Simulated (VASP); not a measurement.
# ScMo3 (Fm-3m) in VASP: single point with PBE

Aim: the single point of ScMo3 with PBE.

All numbers are computed with VASP 6.6.1; they aren't measurements. Logs are shortened: lines on timing, memory, paths and dates and some standing lists are left out, and cuts for length are marked.

### 1 The cell of the first run

The structure is cubic, space group Fm-3m (No. 225). The conventional cell has a = 6.425 Å, b = 6.425 Å, c = 6.425 Å, α = 90.00°, β = 90.00°, γ = 90.00°. Within 3.7 Å of Sc (site symmetry m-3m) lie 14 Mo at 2.78 to 3.21 Å. Within 3.7 Å of Mo (site symmetry m-3m) lie 8 Mo at 2.78 Å and 6 Sc at 3.21 Å. Within 3.7 Å of Mo (site symmetry -43m) lie 4 Sc at 2.78 Å and 10 Mo at 2.78 to 3.21 Å.

### 2 Single point, PBE

The input, INCAR:

```
SYSTEM = ScMo3
ALGO     = Normal         ! electronic algorithm
EDIFF    = 1E-6           ! SCF threshold, eV
ENCUT    = 500            ! plane-wave cutoff, eV
GGA      = PE             ! functional
GGA_COMPAT= .False.      
ISIF     = 2              ! what is computed and relaxed
ISMEAR   = 0              ! smearing method
LASPH    = .True.         ! aspherical terms in the spheres
LCHARG   = .False.        ! write CHGCAR
LREAL    = .False.        ! projectors in reciprocal space
LWAVE    = .False.        ! write WAVECAR
NBANDS   = 34             ! bands
NELM     = 120            ! most SCF steps
PREC     = Accurate       ! precision mode
SIGMA    = 0.1            ! smearing width, eV
```

The input, KPOINTS:

```
k-points
0
Gamma
  12 12 12
  0 0 0
```

The input, POSCAR:

```
ScMo3
1.0
    0.0000000000      3.2124692972      3.2124692972
    3.2124692972      0.0000000000      3.2124692972
    3.2124692972      3.2124692972      0.0000000000
Sc Mo
1 3
Direct
    0.0000000000      0.0000000000      0.0000000000
    0.5000000000      0.5000000000      0.5000000000
    0.2500000000      0.2500000000      0.2500000000
    0.7500000000      0.7500000000      0.7500000000
```

Potentials or basis: VASP PAW PBE potentials, release 64 (Sc_sv, Mo_sv).

Command:

```console
$ cat potpaw_PBE.64/Sc_sv/POTCAR potpaw_PBE.64/Mo_sv/POTCAR > POTCAR
$ mpirun -np 1 vasp_std > vasp.out
```

OUTCAR:

```text
SYSTEM = ScMo3
   EDIFF = 1E-6
   ENCUT = 500
   GGA = PE
   ISIF = 2
   ISMEAR = 0
   LASPH = .True.
   LREAL = .False.
   NELM = 120
   PREC = Accurate

 ion  position               nearest neighbor table
   1  0.000  0.000  0.000-   4 2.78   4 2.78   4 2.78   3 2.78   4 2.78   3 2.78   3 2.78   3 2.78
                             2 3.21   2 3.21   2 3.21   2 3.21   2 3.21   2 3.21
   2  0.500  0.500  0.500-   3 2.78   3 2.78   3 2.78   3 2.78   4 2.78   4 2.78   4 2.78   4 2.78
                             1 3.21   1 3.21   1 3.21   1 3.21   1 3.21   1 3.21
   3  0.250  0.250  0.250-   1 2.78   1 2.78   1 2.78   1 2.78   2 2.78   2 2.78   2 2.78   2 2.78
                             4 3.21   4 3.21   4 3.21   4 3.21   4 3.21   4 3.21
   4  0.750  0.750  0.750-   2 2.78   2 2.78   2 2.78   1 2.78   2 2.78   1 2.78   1 2.78   1 2.78
                             3 3.21   3 3.21   3 3.21   3 3.21   3 3.21   3 3.21

  LATTYP: Found a face centered cubic cell.
 ALAT       =     6.4249385944

  Lattice vectors:

 A1 = (   0.0000000000,   3.2124692972,   3.2124692972)
 A2 = (   3.2124692972,   0.0000000000,   3.2124692972)
 A3 = (   3.2124692972,   3.2124692972,   0.0000000000)

Analysis of symmetry for initial positions (statically):
=====================================================================
 Subroutine PRICEL returns:
 Original cell was already a primitive cell.

 Routine SETGRP: Setting up the symmetry group for a
 face centered cubic supercell.

 Subroutine GETGRP returns: Found 48 space group operations
 (whereof 48 operations were pure point group operations)
 out of a pool of 48 trial point group operations.

The static configuration has the point symmetry O_h .

Analysis of symmetry for dynamics (positions and initial velocities):
=====================================================================
 Subroutine PRICEL returns:
 Original cell was already a primitive cell.

 Routine SETGRP: Setting up the symmetry group for a
 face centered cubic supercell.

 Subroutine GETGRP returns: Found 48 space group operations
 (whereof 48 operations were pure point group operations)
 out of a pool of 48 trial point group operations.

The dynamic configuration has the point symmetry O_h .

 Subroutine INISYM returns: Found 48 space group operations
 (whereof 48 operations are pure point group operations),
 and found     1 'primitive' translations

----------------------------------------------------------------------------------------

[... 97 lines left out ...]
   LREAL  =      F    real-space projection
   EDIFFG = 0.1E-04   stopping-criterion for IOM
   NSW    =      0    number of steps for IOM
   IBRION =     -1    ionic relax: 0-MD 1-quasi-New 2-CG
   NFREE  =      0    steps in history (QN), initial steepest desc. (CG)
   ISIF   =      2    stress and relaxation
   ISYM   =      2    0-nonsym 1-usesym 2-fastsym
   POTIM  = 0.5000    time-step for ionic-motion
   TEBEG  =    0.0;   TEEND  =   0.0 temperature during run
   PSTRESS=    0.0 pullay stress
   NELECT =      53.0000    total number of electrons
   NUPDOWN=      -1.0000    fix difference up-down
   EMIN   =  10.00;   EMAX   =-10.00  energy-range for DOS
   EFERMI =   0.00;   METHOD = LEGACY
   ISMEAR =     0;   SIGMA  =   0.10  broadening in eV -4-tet -1-fermi 0-gaus
   EFERMI_NEDOS =   21; number of points for ismear=-14 and -15
   IALGO  =     38    algorithm
   IMIX   =      4    mixing-type and parameters
     AMIX     =   0.40;   BMIX     =  1.00
     AMIX_MAG =   1.60;   BMIX_MAG =  1.00
  volume/ion in A,a.u.               =      16.58       111.86
  Fermi-wavevector in a.u.,A,eV,Ry     =   1.519327  2.871111 31.407053  2.308353
  Thomas-Fermi vector in A             =   2.628327
   LORBIT       =      0    0 simple, 1 ext, 2 COOP (PROOUT), +10 PAW based schemes
   GGA     = PE    functional components
   LHFCALC =     F    Hartree Fock is set to
   AEXX    =    0.0000 exact exchange contribution
   IVDW    =     0    specifies the selected vdW correction
   LEPSILON=     F    determine dielectric tensor
   LRPA    =     F    only Hartree local field effects (RPA)
 non-spin polarized calculation
 Gauss-broadening in eV      SIGMA  =   0.10
  energy-cutoff  :      500.00
  volume of cell :       66.31
 maximum number of plane-waves:      1701
 NGX is ok and might be reduce to    36
   NGX = 17   NGY = 17   NGZ = 17

 number of electron      53.0000006 magnetization

 Free energy of the ion-electron system (eV)
  ---------------------------------------------------
  ext. energy  EPLUGINS =         0.00000000
  ---------------------------------------------------
  free energy    TOTEN  =       -38.55231364 eV

  energy without entropy =      -38.53236546  energy(sigma->0) =      -38.54233955

 E-fermi :   9.8408     XC(G=0): -12.6842

 val. band max:        9.8334750443   @ k =  -0.3333   0.3333   0.0833
 cond. band min:       9.8486474100   @ k =  -0.3333   0.1667   0.0000
 fundamental gap:      0.0151723657
 Fermi energy:         9.8408030812

 k-point     1 :       0.0000    0.0000    0.0000
  band No.  band energies     occupation
      1     -50.7557      2.00000
      2     -50.4453      2.00000
      3     -50.4317      2.00000
      4     -38.1897      2.00000
      5     -24.9626      2.00000
      6     -24.9626      2.00000
[... 877 lines left out ...]
     33      13.1585      0.00000
     34      13.5013      0.00000

 [... further k-points ...]

------------------------ aborting loop because EDIFF is reached ----------------------------------------

  FORCE on cell =-STRESS in cart. coord.  units (eV):
  Direction    XX          YY          ZZ          XY          YZ          ZX
  --------------------------------------------------------------------------------------
  -------------------------------------------------------------------------------------
  Total        0.1803976      0.1803976      0.1803976      0.0000000      0.0000000     -0.0000000
  in kB        4.3590765      4.3590765      4.3590765      0.0000000      0.0000000     -0.0000000
  external PRESSURE =       4.3590765 kB  Pullay stress =       0.0000000 kB

 VOLUME and BASIS-vectors are now :
 -----------------------------------------------------------------------------
  energy-cutoff  :      500.00
  volume of cell :       66.31
      direct lattice vectors                 reciprocal lattice vectors
     0.000000000  3.212469297  3.212469297    -0.155643511  0.155643511  0.155643511
     3.212469297  0.000000000  3.212469297     0.155643511 -0.155643511  0.155643511
     3.212469297  3.212469297  0.000000000     0.155643511  0.155643511 -0.155643511

 POSITION                                       TOTAL-FORCE (eV/Angst)
 -----------------------------------------------------------------------------------
      0.00000      0.00000      0.00000         0.000000      0.000000      0.000000
      3.21247      3.21247      3.21247         0.000000      0.000000      0.000000
      1.60623      1.60623      1.60623        -0.000000     -0.000000     -0.000000
      4.81870      4.81870      4.81870         0.000000      0.000000      0.000000
 -----------------------------------------------------------------------------------
    total drift:                                0.000000      0.000000      0.000000

  FREE ENERGIE OF THE ION-ELECTRON SYSTEM (eV)
  ---------------------------------------------------
  free  energy   TOTEN  =       -38.5523136396 eV

  energy  without entropy=      -38.5323654624  energy(sigma->0) =      -38.54233955
```

stdout:

```text
POSCAR found type information on POSCAR ScMo
 POSCAR found :  2 types and       4 ions
 scaLAPACK will be used
 LDA part: xc-table for (Slater+PW92), standard interpolation
 POSCAR, INCAR and KPOINTS ok, starting setup
 FFT: planning ... GRIDC
 FFT: planning ... GRID_SOFT
 FFT: planning ... GRID
 WAVECAR not read
 entering main loop
```

Run time: 2.3 min. Hardware: 1 thread of Intel Xeon (Emerald Rapids), shared host; peak memory 0.29 GiB.

Results:

```yaml
Free_energy: -38.5523 eV
Pressure: 0.4 GPa
Band_gap_on_the_k_mesh: zero (an odd number of electrons rules out a gap without spin polarisation)
```
